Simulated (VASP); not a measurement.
# Hf in VASP: a series of runs, part 2 of 3

VASP 6.6.1. Earlier steps stand in the parts before.

## (3) Electric field gradients, PBE (xy shear strain of +1.5 %)

INCAR

```
SYSTEM = Hf
  PREC = Accurate
  ENCUT = 520
  EDIFF = 1E-8
  ISMEAR = -1
  SIGMA = 0.03
  LREAL = .False.
  LASPH = .True.
  NELM = 100
  ALGO = Normal
  ISIF = 2
  LWAVE = .False.
  LCHARG = .False.
  GGA = PE
  LEFG = .True.
  NBANDS = 17
```

KPOINTS

```
regular mesh
0
Gamma
  10 10 10
  0 0 0
```

POSCAR

```
Hf
1.0
    0.0245252772      3.2700369591      3.2700369591
    3.2700369591      0.0245252772      3.2700369591
    3.2945622363      3.2945622363      0.0000000000
Hf
2
Direct
    0.0000000000      0.0000000000      0.0000000000
    0.2500000000      0.2500000000      0.2500000000
```

Potentials or basis: VASP PAW PBE potentials, release 64 (Hf_pv).

Run with:

```sh
> cat potpaw_PBE.64/Hf_pv/POTCAR > POTCAR
> mpirun -np 1 vasp_std > vasp.out
```

OUTCAR:

```text
SYSTEM = Hf
   PREC = Accurate
   ENCUT = 520
   EDIFF = 1E-8
   ISMEAR = -1
   LREAL = .False.
   LASPH = .True.
   NELM = 100
   ISIF = 2
   GGA = PE

 ion  position               nearest neighbor table
   1  0.000  0.000  0.000-   2 2.82   2 2.82   2 2.85   2 2.85
   2  0.250  0.250  0.250-   1 2.82   1 2.82   1 2.85   1 2.85

  LATTYP: Found a body centered orthorhombic cell.
 ALAT       =     4.5898466374
 B/A-ratio  =     1.0151133501
 C/A-ratio  =     1.4249003147

  Lattice vectors:

 A1 = (   3.2700369591,   0.0245252772,  -3.2700369591)
 A2 = (  -3.2700369591,  -0.0245252772,  -3.2700369591)
 A3 = (   0.0245252772,   3.2700369591,   3.2700369591)

Analysis of symmetry for initial positions (statically):
=====================================================================
 Subroutine PRICEL returns:
 Original cell was already a primitive cell.

 Routine SETGRP: Setting up the symmetry group for a
 body centered orthorhombic supercell.

 Subroutine GETGRP returns: Found  8 space group operations
 (whereof  4 operations were pure point group operations)
 out of a pool of  8 trial point group operations.

The static configuration has the point symmetry C_2v.
 The point group associated with its full space group is D_2h.

Analysis of symmetry for dynamics (positions and initial velocities):
=====================================================================
 Subroutine PRICEL returns:
 Original cell was already a primitive cell.

 Routine SETGRP: Setting up the symmetry group for a
 body centered orthorhombic supercell.
[... 153 lines left out ...]

 E-fermi :   1.5422     XC(G=0):  -9.0790

 val. band max:        1.5400682191   @ k =   0.5000   0.5000   0.3000
 cond. band min:       1.5449199999   @ k =   0.4000   0.4000   0.3000
 fundamental gap:      0.0048517808
 Fermi energy:         1.5422216649

 k-point     1 :       0.0000    0.0000    0.0000
  band No.  band energies     occupation
      1     -29.4605      2.00000
      2     -29.4466      2.00000
      3     -29.4316      2.00000
      4     -28.8821      2.00000
      5     -28.8642      2.00000
      6     -28.8465      2.00000
[... 457 lines left out ...]
      4     -29.0259      2.00000
      5     -28.7726      2.00000
      6     -28.7436      2.00000
[... 9 lines left out ...]
     16       5.1640      0.00000
     17       7.1504      0.00000

 [... further k-points ...]
[... 5 lines left out ...]
  --------------------------------------------------------------------------------------
  -------------------------------------------------------------------------------------
  Total       -0.0939062     -0.0939062     -0.0895791     -0.0934455      0.0000000      0.0000000
  in kB       -2.1515000     -2.1515000     -2.0523600     -2.1409439      0.0000000      0.0000000
  external PRESSURE =      -2.1184533 kB  Pullay stress =       0.0000000 kB

 VOLUME and BASIS-vectors are now :
 -----------------------------------------------------------------------------
  energy-cutoff  :      520.00
  volume of cell :       69.93
      direct lattice vectors                 reciprocal lattice vectors
     0.024525277  3.270036959  3.270036959    -0.154058912  0.154058912  0.152903471
     3.270036959  0.024525277  3.270036959     0.154058912 -0.154058912  0.152903471
     3.294562236  3.294562236  0.000000000     0.151765231  0.151765231 -0.152903471

 POSITION                                       TOTAL-FORCE (eV/Angst)
 -----------------------------------------------------------------------------------
      0.00000      0.00000      0.00000        -0.000000     -0.000000      0.159164
      1.64728      1.64728      1.63502         0.000000      0.000000     -0.159164
 -----------------------------------------------------------------------------------
    total drift:                                0.000000      0.000000      0.000000

  FREE ENERGIE OF THE ION-ELECTRON SYSTEM (eV)
  ---------------------------------------------------
  free  energy   TOTEN  =       -14.4819680706 eV

  energy  without entropy=      -14.4689850273  energy(sigma->0) =      -14.47547655

 Electric field gradients (V/A^2)
---------------------------------------------------------------------
 ion       V_xx      V_yy      V_zz      V_xy      V_xz      V_yz
---------------------------------------------------------------------
   1       0.013     0.013    -0.026    -0.744     0.000     0.000
   2       0.013     0.013    -0.026    -0.744     0.000     0.000
---------------------------------------------------------------------

 Electric field gradients after diagonalization (V/A^2)
 (convention: |V_zz| > |V_xx| > |V_yy|)
----------------------------------------------------------------------
 ion       V_xx      V_yy      V_zz     asymmetry (V_yy - V_xx)/ V_zz
----------------------------------------------------------------------
   1      -0.731    -0.026     0.757       0.931
   2      -0.731    -0.026     0.757       0.931
----------------------------------------------------------------------

           NMR quadrupolar parameters

 Cq : quadrupolar parameter    Cq=e*Q*V_zz/h
 eta: asymmetry parameters     (V_yy - V_xx)/ V_zz
 Q  : nuclear electric quadrupole moment in mb (millibarn)
----------------------------------------------------------------------
 ion       Cq(MHz)       eta       Q (mb)
----------------------------------------------------------------------
   1       0.002       0.931       1.000
   2       0.002       0.931       1.000
----------------------------------------------------------------------
```

OSZICAR:

```text
N       E                     dE             d eps       ncg     rms          rms(c)
DAV:   1     0.545700070433E+02    0.54570E+02   -0.10885E+04  5982   0.104E+03
DAV:   2    -0.127267033545E+02   -0.67297E+02   -0.65774E+02  7660   0.236E+02
DAV:   3    -0.149004823639E+02   -0.21738E+01   -0.21263E+01  8000   0.281E+01
DAV:   4    -0.149327686609E+02   -0.32286E-01   -0.32219E-01  7340   0.412E+00
DAV:   5    -0.149335514419E+02   -0.78278E-03   -0.78228E-03  8727   0.514E-01    0.300E+01
DAV:   6    -0.145435429824E+02    0.39001E+00   -0.74025E-01  6399   0.387E+00    0.173E+01
DAV:   7    -0.144942254383E+02    0.49318E-01   -0.52056E-01  7247   0.341E+00    0.181E+00
DAV:   8    -0.144822688620E+02    0.11957E-01   -0.89722E-02  6585   0.130E+00    0.154E-01
DAV:   9    -0.144819352723E+02    0.33359E-03   -0.26186E-03  7753   0.268E-01    0.116E-01
DAV:  10    -0.144819791161E+02   -0.43844E-04   -0.14441E-04  8391   0.631E-02    0.814E-02
DAV:  11    -0.144819681824E+02    0.10934E-04   -0.78567E-05  6994   0.371E-02    0.691E-03
DAV:  12    -0.144819680701E+02    0.11234E-06   -0.17593E-06  7758   0.846E-03    0.324E-03
DAV:  13    -0.144819681034E+02   -0.33332E-07   -0.67515E-08  7205   0.164E-03    0.107E-03
DAV:  14    -0.144819680607E+02    0.42672E-07   -0.42258E-09  4441   0.447E-04    0.229E-04
DAV:  15    -0.144819680730E+02   -0.12303E-07   -0.11053E-09  3808   0.242E-04    0.931E-05
DAV:  16    -0.144819680706E+02    0.24506E-08   -0.20297E-10  3779   0.983E-05
   1 F= -.14481968E+02 E0= -.14475477E+02  d E =-.129830E-01
```

stdout:

```text
POSCAR found type information on POSCAR Hf
 POSCAR found :  1 types and       2 ions
 scaLAPACK will be used
 LDA part: xc-table for (Slater+PW92), standard interpolation
 POSCAR, INCAR and KPOINTS ok, starting setup
 FFT: planning ... GRIDC
 FFT: planning ... GRID_SOFT
 FFT: planning ... GRID
 WAVECAR not read
 entering main loop
ion   1

ion   2
```

It took 3.2 min on 1 thread of Intel Xeon Platinum 8259CL at 2.50GHz (Skylake/Cascade Lake), shared host; peak memory 0.32 GiB.

Results:

```yaml
Free_energy: -14.4820 eV
Pressure: -0.2 GPa
Largest_force: 0.159 eV/Å
Band_gap_on_the_k_mesh: zero (band 10 reaches 1.90 eV, above the bottom of band 11 at 1.20 eV)
```

Forces in eV/Å, atoms in the order of the input:
```
Hf   0.000  0.000  0.159
Hf   0.000  0.000 -0.159
```

Stress tensor (GPa, compression positive):
```
-0.22 -0.21  0.00
-0.21 -0.22  0.00
 0.00  0.00 -0.21
```

Levels at points of the mesh, in eV from the Fermi level:
```csv
k point,band 6,band 7,band 8,band 9,band 10,band 11,band 12,band 13,band 14,band 15
"(0.00, 0.00, 0.00)",-30.39,-5.08,-0.28,-0.28,0.16,0.17,0.17,1.99,2.08,2.17
"(0.50, 0.00, 0.00)",-30.33,-2.96,-0.81,-0.28,-0.20,-0.04,0.23,0.24,3.02,3.02
"(0.50, 0.50, 0.00)",-30.27,-1.26,-1.24,-1.18,-1.16,0.34,0.37,2.09,2.17,3.38
"(0.00, 0.00, 0.50)",-30.33,-3.01,-0.84,-0.29,-0.21,-0.05,0.21,0.22,3.10,3.11
"(0.50, 0.00, 0.50)",-30.28,-1.24,-1.24,-1.18,-1.18,0.35,0.35,2.13,2.13,3.50
```

Electric field gradients, principal values (V/Å²):
```csv
atom,least,middle,greatest (by size)
1 Hf,-0.026,-0.731,0.757
2 Hf,-0.026,-0.731,0.757
```

Caveat: the cell differs from its parent crystal (xy shear strain of +1.5 %); without QUAD_EFG the Cq values of the log hold for a quadrupole moment of 1 mb, not for the nuclei; spin-orbit coupling is left out, which moves the levels of the heavy elements.

(Part 2 of 3 ends here.)
